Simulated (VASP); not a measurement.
# CuW2 (P6/mmm) in VASP: notebook, part 2 of 2

VASP 6.6.1.

### Step 3. Single point, PBE

This run uses another cell than the first one, of 15.59 Å³/atom.

INCAR reads:

```
PREC = Accurate ; ENCUT = 600
EDIFF = 1E-6 ; ISMEAR = 0
SIGMA = 0.1 ; LREAL = False
LASPH = True ; NELM = 120
ALGO = Normal ; ISIF = 2
LWAVE = False ; LCHARG = True
GGA = PE ; LELF = True
LVHAR = True ; NBANDS = 26
GGA_COMPAT = False
```

KPOINTS reads:

```
Automatic mesh
0
Gamma
  6 6 4
```

POSCAR reads:

```
CuW2
1.0
    4.4883534040      0.0000000000      0.0000000000
   -2.2441767020      3.8870280691      0.0000000000
    0.0000000000      0.0000000000      2.6801687400
Cu W
1 2
Direct
    0.0000000000      0.0000000000      0.0000000000
    0.3333333333      0.6666666667      0.5000000000
    0.6666666667      0.3333333333      0.5000000000
```

Potentials or basis: VASP PAW PBE potentials, release 64 (Cu, W_sv).

Run with:

```bash
$ cat potpaw_PBE.64/Cu/POTCAR potpaw_PBE.64/W_sv/POTCAR > POTCAR
$ mpirun -np 1 vasp_std > vasp.out
```

OUTCAR:

```text
PREC = Accurate
   ENCUT = 600
   EDIFF = 1E-6
   ISMEAR = 0
   LREAL = False
   LASPH = True
   NELM = 120
   ISIF = 2
   GGA = PE

 ion  position               nearest neighbor table
   1  0.000  0.000  0.000-   2 2.92   3 2.92   2 2.92   3 2.92   3 2.92   3 2.92   2 2.92   2 2.92
                             3 2.92   3 2.92   2 2.92   2 2.92
   2  0.333  0.667  0.500-   3 2.59   3 2.59   3 2.59   1 2.92   1 2.92   1 2.92   1 2.92   1 2.92
                             1 2.92
   3  0.667  0.333  0.500-   2 2.59   2 2.59   2 2.59   1 2.92   1 2.92   1 2.92   1 2.92   1 2.92
                             1 2.92

  LATTYP: Found a hexagonal cell.
[... 802 lines left out ...]
  --------------------------------------------------------------------------------------
  -------------------------------------------------------------------------------------
  Total        0.2219862      0.2219862      0.1685644     -0.0000000      0.0000000      0.0000000
  in kB        7.6062339      7.6062339      5.7757675     -0.0000000      0.0000000      0.0000000
  external PRESSURE =       6.9960785 kB  Pullay stress =       0.0000000 kB

 VOLUME and BASIS-vectors are now :
 -----------------------------------------------------------------------------
  energy-cutoff  :      600.00
  volume of cell :       46.76
      direct lattice vectors                 reciprocal lattice vectors
     4.488353404  0.000000000  0.000000000     0.222798855  0.128632979  0.000000000
    -2.244176702  3.887028069  0.000000000     0.000000000  0.257265958  0.000000000
     0.000000000  0.000000000  2.680168740     0.000000000  0.000000000  0.373110836

 POSITION                                       TOTAL-FORCE (eV/Angst)
 -----------------------------------------------------------------------------------
      0.00000      0.00000      0.00000         0.000000      0.000000      0.000000
     -0.00000      2.59135      1.34008         0.000000     -0.000000      0.000000
      2.24418      1.29568      1.34008        -0.000000      0.000000      0.000000
 -----------------------------------------------------------------------------------
    total drift:                                0.000000      0.000000     -0.000000

  FREE ENERGIE OF THE ION-ELECTRON SYSTEM (eV)
  ---------------------------------------------------
  free  energy   TOTEN  =       -27.6628110737 eV

  energy  without entropy=      -27.6491227111  energy(sigma->0) =      -27.65596689
```

OSZICAR:

```text
N       E                     dE             d eps       ncg     rms          rms(c)
[... 11 lines left out ...]
DAV:  12    -0.276753816758E+02    0.10983E-01   -0.91481E-03  1442   0.199E+00    0.838E-01
DAV:  13    -0.276676579643E+02    0.77237E-02   -0.68836E-03  1502   0.201E+00    0.517E-01
DAV:  14    -0.276642075053E+02    0.34505E-02   -0.44387E-03  1470   0.148E+00    0.280E-01
DAV:  15    -0.276631845078E+02    0.10230E-02   -0.14682E-03  1516   0.825E-01    0.146E-01
DAV:  16    -0.276630000317E+02    0.18448E-03   -0.22170E-04  1340   0.263E-01    0.103E-01
DAV:  17    -0.276628350514E+02    0.16498E-03   -0.25860E-04  1268   0.394E-01    0.402E-02
DAV:  18    -0.276628105779E+02    0.24473E-04   -0.10990E-04  1336   0.210E-01    0.749E-03
DAV:  19    -0.276628110737E+02   -0.49576E-06   -0.78712E-06  1018   0.191E-02
   1 F= -.27662811E+02 E0= -.27655967E+02  d E =-.136884E-01
```

stdout:

```text
POSCAR found type information on POSCAR CuW
 POSCAR found :  2 types and       3 ions
 scaLAPACK will be used
 LDA part: xc-table for (Slater+PW92), standard interpolation
 POSCAR, INCAR and KPOINTS ok, starting setup
 FFT: planning ... GRIDC
 FFT: planning ... GRID_SOFT
 FFT: planning ... GRID
 WAVECAR not read
 entering main loop
```

It took 32 s on 1 thread of Intel Xeon 8481C, shared host; peak memory 0.19 GiB.

Results:

```yaml
Free_energy: -27.6628 eV
Pressure: 0.7 GPa
Band_gap_on_the_k_mesh: zero (an odd number of electrons rules out a gap without spin polarisation)
```

Stress tensor (GPa, compression positive):
```
0.76 0.00 0.00
0.00 0.76 0.00
0.00 0.00 0.58
```

Levels at points of the mesh, in eV from the Fermi level:
| k point | band 17 | band 18 | band 19 | band 20 | band 21 | band 22 |
| --- | --- | --- | --- | --- | --- | --- |
| (0.00, 0.00, 0.00) | -2.60 | -2.60 | -0.99 | -0.99 | 1.47 | 1.47 |
| (0.50, 0.00, 0.00) | -2.57 | -2.57 | -1.65 | 0.14 | 1.36 | 1.69 |
| (0.00, 0.00, 0.50) | -1.05 | -1.05 | -0.69 | 0.16 | 0.16 | 0.93 |
| (0.50, 0.00, 0.50) | -1.77 | -1.19 | -0.91 | -0.51 | 1.08 | 3.23 |

Caveat: the k points lie up to 0.59 Å⁻¹ apart, too coarse for converged energies and pressures of a metal; spin-orbit coupling is left out, which moves the levels of the heavy elements.

### Step 4. Relaxation of cell and atoms, PBE

This run uses another cell than the first one, of 15.59 Å³/atom.

INCAR reads:

```
SYSTEM = CuW2
PREC = Accurate ; ENCUT = 600
EDIFF = 1E-7 ; ISMEAR = 0
SIGMA = 0.1 ; LREAL = .False.
LASPH = .True. ; NELM = 120
ALGO = Normal ; ISIF = 3
LWAVE = .False. ; LCHARG = .False.
GGA = PE ; IBRION = 2
NSW = 90 ; EDIFFG = -0.04
GGA_COMPAT = .False. ; NELMIN = 4
```

KPOINTS reads:

```
regular mesh
0
Gamma
  6 6 6
  0 0 0
```

POSCAR is that of step 3.

Run with:

```bash
$ cat potpaw_PBE.64/Cu/POTCAR potpaw_PBE.64/W_sv/POTCAR > POTCAR
$ mpirun -np 1 vasp_std > vasp.out
```

Wall time 1.7 min (1 thread of Intel Xeon 8481C, shared host); peak memory 0.21 GiB.

Results (log left out):

* Free energy: -28.1289 eV
* Relaxed volume: 15.47 Å³/atom
* Relaxed cell: a = 4.508 Å, b = 4.508 Å, c = 2.637 Å, α = 90.00°, β = 90.00°, γ = 120.00°
* Space group after relaxing (to 0.1 Å): P6/mmm (No. 191)
* Energy gained by relaxing: 6.2 meV/atom
* Ionic steps: 3
* Pressure after relaxing: 0.3 GPa
* Band gap on the k mesh: zero (an odd number of electrons rules out a gap without spin polarisation)

Stress tensor (GPa, compression positive):
```
0.37 0.00 0.00
0.00 0.37 0.00
0.00 0.00 0.11
```

Step by step:
```
step  energy change (eV)  largest force (eV/Å)  pressure (GPa)  volume (Å³)
   1              0.0000                0.0000           -0.99        46.76
   2             -0.0004                0.0000            1.98        46.09
   3             -0.0186                0.0000            0.28        46.42
```

Final structure:
```
Cu W
1.0
     4.50817    0.00000    0.00000
    -2.25408    3.90419    0.00000
     0.00000    0.00000    2.63728
Cu W
1 2
Direct
  0.00000 0.00000 0.00000
  0.33333 0.66667 0.50000
  0.66667 0.33333 0.50000
```

Levels at points of the mesh, in eV from the Fermi level:
```tsv
k point	band 17	band 18	band 19	band 20	band 21	band 22
(0.00, 0.00, 0.00)	-2.33	-2.33	-0.78	-0.78	2.03	2.03
(0.50, 0.00, 0.00)	-2.38	-2.31	-1.39	0.33	1.90	2.25
(0.00, 0.00, 0.50)	-0.88	-0.88	-0.27	0.46	0.46	1.23
(0.50, 0.00, 0.50)	-1.50	-0.88	-0.61	-0.21	1.20	3.48
```

Caveat: the k points lie up to 0.40 Å⁻¹ apart in the final cell, too coarse for converged energies and pressures of a metal; spin-orbit coupling is left out, which moves the levels of the heavy elements.

### Step 5. The runs side by side

| task | cell | k mesh | gap on the mesh (eV) | pressure (GPa) |
| --- | --- | --- | --- | --- |
| single point | a = 3.555, b = 3.555, c = 3.839 Å, angles 90.0, 90.0, 120.0°, 3 atoms | 6 × 6 × 6 | none | 117.7 |
| single point | a = 4.488, b = 4.488, c = 2.680 Å, angles 90.0, 90.0, 120.0°, 3 atoms | 6 × 6 × 4 | none | 0.7 |
| relaxation of cell and atoms | relaxed from a = 4.488, b = 4.488, c = 2.680 Å, angles 90.0, 90.0, 120.0°, 3 atoms | 6 × 6 × 6 | none | 0.3 |

Alike in all rows: level PBE; potentials or basis VASP PAW PBE potentials, release 64 (Cu, W_sv); no spin polarisation; cutoff (eV) 600; smearing gaussian 0.1 eV.

Caveats: some runs use coarse meshes; spin-orbit coupling is left out, which moves the levels of the heavy elements; atoms lie so close that the PAW spheres overlap strongly, which falsifies energies and pressures (at least some runs); the stress differs along the axes, from 6 to 174 GPa (at least some runs).

Absolute energies hang on the potentials; compare differences alone.
